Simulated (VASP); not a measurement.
A run of VASP 6.6.1:

File INCAR:

```
  PREC = Accurate
  ENCUT = 600
  EDIFF = 1E-6
  ISMEAR = 0
  SIGMA = 0.1
  LREAL = F
  LASPH = T
  NELM = 100
  ALGO = Normal
  ISIF = 3
  LWAVE = F
  LCHARG = F
  GGA = CA
  IBRION = 2
  NSW = 70
  EDIFFG = -0.005
```

Contents of KPOINTS:

```
regular mesh
0
Gamma
  9 9 9
```

POSCAR

```
LiMg2
1.0
    2.7336962420      1.5783002612      5.0381449162
   -2.7336962420      1.5783002612      5.0381449162
    0.0000000000     -3.1566005224      5.0381449162
Li Mg
2 4
Direct
    0.8333802494      0.8333802494      0.8333802494
    0.1666197506      0.1666197506      0.1666197506
    0.3301407178      0.0000000000      0.6698592822
    0.0000000000      0.6698592822      0.3301407178
    0.5000000000      0.5000000000      0.5000000000
    0.6698592822      0.3301407178      0.0000000000
```

Potentials or basis: VASP PAW LDA potentials, release 64 (Li_sv, Mg).

Launch:

```bash
$ cat potpaw_LDA.64/Li_sv/POTCAR potpaw_LDA.64/Mg/POTCAR > POTCAR
$ mpirun -np 1 vasp_std > vasp.out
```

Hardware: 1 thread of Intel(R) Xeon(R) 6975P-C (Granite Rapids), on a shared host.

**Question.** Estimate the wall time of this run.

**Answer.** Wall time 2.7 min on 1 thread of Intel(R) Xeon(R) 6975P-C (Granite Rapids) (shared host), peak memory 0.36 GiB. Counts: scf iterations 27, k points 85, ion steps 4.
